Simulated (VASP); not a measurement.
# Si3Sn (P6_3/mmc) in VASP: single point with r2SCAN

Aim: the single point of Si3Sn with r2SCAN.

All numbers are computed with VASP 6.6.1; they aren't measurements. Logs are shortened: lines on timing, memory, paths and dates and some standing lists are left out, and cuts for length are marked.

### 1 The cell of the first run

The structure is hexagonal, space group P6_3/mmc (No. 194). Conventional cell: a = 4.757 Å, b = 4.757 Å, c = 8.311 Å, α = 90.00°, β = 90.00°, γ = 120.00°. Si (site symmetry -6m2) has 3 Sn at 2.75 Å and 6 Si at 3.08 Å within 3.6 Å. Within 3.7 Å of Si (site symmetry 3m) lie 4 Sn at 2.77 to 3.08 Å and 7 Si at 2.77 to 3.08 Å. Within 3.6 Å of Sn (site symmetry -6m2) lie 11 Si at 2.75 to 3.08 Å.

### 2 Single point, r2SCAN

File POSCAR:

```
Si3Sn
1.0
    4.7573966594      0.0000000000      0.0000000000
   -2.3786983297      4.1200263630      0.0000000000
    0.0000000000      0.0000000000      8.3112894342
Si Sn
6 2
Direct
    0.0000000000      0.0000000000      0.2500000000
    0.0000000000      0.0000000000      0.7500000000
    0.3333333333      0.6666666667      0.5833000000
    0.6666666667      0.3333333333      0.0833000000
    0.3333333333      0.6666666667      0.9167000000
    0.6666666667      0.3333333333      0.4167000000
    0.3333333333      0.6666666667      0.2500000000
    0.6666666667      0.3333333333      0.7500000000
```

File INCAR.step1:

```
  ALGO = Normal
  EDIFF = 1E-5
  ENCUT = 550
  GGA = PE
  GGA_COMPAT = F
  ISMEAR = 0
  LASPH = T
  LCHARG = F
  LREAL = F
  LWAVE = T
  NBANDS = 36
  NELM = 120
  PREC = Accurate
  SIGMA = 0.1
```

File INCAR.step2:

```
  ALGO = Normal
  EDIFF = 1E-6
  ENCUT = 550
  GGA_COMPAT = F
  ISIF = 2
  ISMEAR = 0
  ISTART = 1
  LASPH = T
  LCHARG = F
  LMIXTAU = T
  LREAL = F
  LWAVE = F
  METAGGA = R2SCAN
  NBANDS = 36
  NELM = 120
  PREC = Accurate
  SIGMA = 0.1
```

File KPOINTS:

```
k-points
0
Gamma
  6 6 2
```

Potentials or basis: VASP PAW PBE potentials, release 64 (Si, Sn_d).

Launch:

```sh
cat potpaw_PBE.64/Si/POTCAR potpaw_PBE.64/Sn_d/POTCAR > POTCAR
cp INCAR.step1 INCAR
mpirun -np 1 vasp_std > vasp.out
cp INCAR.step2 INCAR
mpirun -np 1 vasp_std > vasp.out
```

OUTCAR:

```text
EDIFF = 1E-6
   ENCUT = 550
   ISIF = 2
   ISMEAR = 0
   ISTART = 1
   LASPH = T
   LREAL = F
   METAGGA = R2SCAN
   NELM = 120
   PREC = Accurate

 ion  position               nearest neighbor table
   1  0.000  0.000  0.250-   7 2.75   7 2.75   7 2.75   4 3.08   6 3.08   6 3.08   4 3.08   6 3.08
                             4 3.08
   2  0.000  0.000  0.750-   8 2.75   8 2.75   8 2.75   3 3.08   5 3.08   3 3.08   5 3.08   3 3.08
                             5 3.08
   3  0.333  0.667  0.583-   7 2.77   5 2.77   6 3.08   6 3.08   6 3.08   8 3.08   2 3.08   8 3.08
                             2 3.08   2 3.08   8 3.08
   4  0.667  0.333  0.083-   8 2.77   6 2.77   5 3.08   5 3.08   5 3.08   7 3.08   1 3.08   7 3.08
                             1 3.08   1 3.08   7 3.08
   5  0.333  0.667  0.917-   7 2.77   3 2.77   4 3.08   4 3.08   4 3.08   8 3.08   2 3.08   8 3.08
                             2 3.08   2 3.08   8 3.08
   6  0.667  0.333  0.417-   8 2.77   4 2.77   3 3.08   3 3.08   3 3.08   7 3.08   1 3.08   7 3.08
                             1 3.08   1 3.08   7 3.08
   7  0.333  0.667  0.250-   1 2.75   1 2.75   1 2.75   5 2.77   3 2.77   4 3.08   6 3.08   4 3.08
                             6 3.08   6 3.08   4 3.08
   8  0.667  0.333  0.750-   2 2.75   2 2.75   2 2.75   6 2.77   4 2.77   5 3.08   3 3.08   5 3.08
                             3 3.08   3 3.08   5 3.08

  LATTYP: Found a hexagonal cell.
 ALAT       =     4.7573966594
 C/A-ratio  =     1.7470246921

  Lattice vectors:

 A1 = (   4.7573966594,   0.0000000000,   0.0000000000)
 A2 = (  -2.3786983297,   4.1200263630,   0.0000000000)
 A3 = (   0.0000000000,   0.0000000000,   8.3112894342)

Analysis of symmetry for initial positions (statically):
=====================================================================
 Subroutine PRICEL returns:
 Original cell was already a primitive cell.

 Routine SETGRP: Setting up the symmetry group for a
 hexagonal supercell.

 Subroutine GETGRP returns: Found 24 space group operations
 (whereof 12 operations were pure point group operations)
 out of a pool of 24 trial point group operations.

The static configuration has the point symmetry D_3d.
 The point group associated with its full space group is D_6h.

Analysis of symmetry for dynamics (positions and initial velocities):
=====================================================================
 Subroutine PRICEL returns:
 Original cell was already a primitive cell.

 Routine SETGRP: Setting up the symmetry group for a
 hexagonal supercell.

[... 111 lines left out ...]
   NFREE  =      0    steps in history (QN), initial steepest desc. (CG)
   ISIF   =      2    stress and relaxation
   ISYM   =      2    0-nonsym 1-usesym 2-fastsym
   POTIM  = 0.5000    time-step for ionic-motion
   TEBEG  =    0.0;   TEEND  =   0.0 temperature during run
   PSTRESS=    0.0 pullay stress
   NELECT =      52.0000    total number of electrons
   NUPDOWN=      -1.0000    fix difference up-down
   EMIN   =  10.00;   EMAX   =-10.00  energy-range for DOS
   EFERMI =   0.00;   METHOD = LEGACY
   ISMEAR =     0;   SIGMA  =   0.10  broadening in eV -4-tet -1-fermi 0-gaus
   EFERMI_NEDOS =   21; number of points for ismear=-14 and -15
   IALGO  =     38    algorithm
   IMIX   =      4    mixing-type and parameters
     AMIX     =   0.40;   BMIX     =  1.00
     AMIX_MAG =   1.60;   BMIX_MAG =  1.00
  volume/ion in A,a.u.               =      20.36       137.42
  Fermi-wavevector in a.u.,A,eV,Ry     =   1.118828  2.114278 17.031450  1.251776
  Thomas-Fermi vector in A             =   2.255462
   LORBIT       =      0    0 simple, 1 ext, 2 COOP (PROOUT), +10 PAW based schemes
   METAGGA = R2SCAN    functional components
   LHFCALC =     F    Hartree Fock is set to
   AEXX    =    0.0000 exact exchange contribution
   IVDW    =     0    specifies the selected vdW correction
   LEPSILON=     F    determine dielectric tensor
   LRPA    =     F    only Hartree local field effects (RPA)
 non-spin polarized calculation
 Gauss-broadening in eV      SIGMA  =   0.10
  energy-cutoff  :      550.00
  volume of cell :      162.91
 maximum number of plane-waves:      4803
   NGX = 19   NGY = 19   NGZ = 31

 number of electron      51.9999998 magnetization

 Free energy of the ion-electron system (eV)
  ---------------------------------------------------
  ext. energy  EPLUGINS =         0.00000000
  ---------------------------------------------------
  free energy    TOTEN  =       -94.03037520 eV

  energy without entropy =      -93.99126521  energy(sigma->0) =      -94.01082020

 E-fermi :   7.6043     XC(G=0): -10.9551

 val. band max:        7.5984035679   @ k =   0.3333  -0.0000   0.0000
 cond. band min:       7.6065791122   @ k =   0.3333   0.3333   0.5000
 fundamental gap:      0.0081755443
 Fermi energy:         7.6043304508

 k-point     1 :       0.0000    0.0000    0.0000
  band No.  band energies     occupation
      1     -14.7699      2.00000
      2     -14.7691      2.00000
      3     -14.7383      2.00000
      4     -14.7383      2.00000
      5     -14.7381      2.00000
      6     -14.7381      2.00000
[... 535 lines left out ...]
     35      11.8022      0.00000
     36      11.8022      0.00000

------------------------ aborting loop because EDIFF is reached ----------------------------------------

  FORCE on cell =-STRESS in cart. coord.  units (eV):
  Direction    XX          YY          ZZ          XY          YZ          ZX
  --------------------------------------------------------------------------------------
  -------------------------------------------------------------------------------------
  Total       -2.9072772     -2.9072772      1.6900724      0.0000000      0.0000000     -0.0000000
  in kB      -28.5929695    -28.5929695     16.6218025      0.0000000      0.0000000     -0.0000000
  external PRESSURE =     -13.5213788 kB  Pullay stress =       0.0000000 kB

 VOLUME and BASIS-vectors are now :
 -----------------------------------------------------------------------------
  energy-cutoff  :      550.00
  volume of cell :      162.91
      direct lattice vectors                 reciprocal lattice vectors
     4.757396659  0.000000000  0.000000000     0.210198996  0.121358447  0.000000000
    -2.378698330  4.120026363  0.000000000     0.000000000  0.242716894  0.000000000
     0.000000000  0.000000000  8.311289434     0.000000000  0.000000000  0.120318274

 POSITION                                       TOTAL-FORCE (eV/Angst)
 -----------------------------------------------------------------------------------
      0.00000      0.00000      2.07782         0.000000     -0.000000      0.000000
      0.00000      0.00000      6.23347        -0.000000      0.000000      0.000000
     -0.00000      2.74668      4.84798        -0.000000      0.000000      0.360041
      2.37870      1.37334      0.69233         0.000000     -0.000000      0.360041
     -0.00000      2.74668      7.61896        -0.000000      0.000000     -0.360041
      2.37870      1.37334      3.46331         0.000000     -0.000000     -0.360041
     -0.00000      2.74668      2.07782        -0.000000     -0.000000      0.000000
      2.37870      1.37334      6.23347         0.000000      0.000000      0.000000
 -----------------------------------------------------------------------------------
    total drift:                               -0.000000      0.000000     -0.000000

  FREE ENERGIE OF THE ION-ELECTRON SYSTEM (eV)
  ---------------------------------------------------
  free  energy   TOTEN  =       -94.0303752030 eV

  energy  without entropy=      -93.9912652061  energy(sigma->0) =      -94.01082020
```

OSZICAR.step1:

```text
N       E                     dE             d eps       ncg     rms          rms(c)
DAV:   1     0.402902424600E+03    0.40290E+03   -0.23698E+04  1016   0.166E+03
DAV:   2     0.203300579648E+02   -0.38257E+03   -0.36863E+03  1016   0.423E+02
DAV:   3    -0.311147176979E+02   -0.51445E+02   -0.49369E+02  1180   0.137E+02
DAV:   4    -0.338542942392E+02   -0.27396E+01   -0.26859E+01  1272   0.305E+01
DAV:   5    -0.339338546784E+02   -0.79560E-01   -0.79409E-01  1384   0.568E+00    0.536E+00
DAV:   6    -0.338045760427E+02    0.12928E+00   -0.14393E-01  1368   0.352E+00    0.301E+00
DAV:   7    -0.337551575949E+02    0.49418E-01   -0.11212E-01  1428   0.256E+00    0.255E-01
DAV:   8    -0.337537543595E+02    0.14032E-02   -0.12460E-02  1308   0.984E-01    0.124E-01
DAV:   9    -0.337537606618E+02   -0.63023E-05   -0.75295E-04  1340   0.156E-01    0.670E-02
DAV:  10    -0.337537687169E+02   -0.80552E-05   -0.42064E-05  1072   0.346E-02
   1 F= -.33753769E+02 E0= -.33735107E+02  d E =-.373234E-01
```

Run time: 2.8 min. Hardware: 1 thread of AMD EPYC 9R45 (Zen 5), shared host; peak memory 0.3 GiB.

What came out:

| Quantity | Value |
| --- | --- |
| Free energy | -94.0304 eV |
| Pressure | -1.4 GPa |
| Largest force | 0.360 eV/Å |
| Band gap on the k mesh | zero (band 26 reaches 7.78 eV, above the bottom of band 27 at 6.02 eV) |

Forces in eV/Å, atoms in the order of the input:
```
Si   0.000  0.000  0.000
Si   0.000  0.000  0.000
Si   0.000  0.000  0.360
Si   0.000  0.000  0.360
Si   0.000  0.000 -0.360
Si   0.000  0.000 -0.360
Sn   0.000  0.000  0.000
Sn   0.000  0.000  0.000
```

Caveat: the k points lie up to 0.38 Å⁻¹ apart; the PAW data sets were made with another functional, which shifts forces and pressure a little; spin-orbit coupling is left out, which moves the levels of the heavy elements.
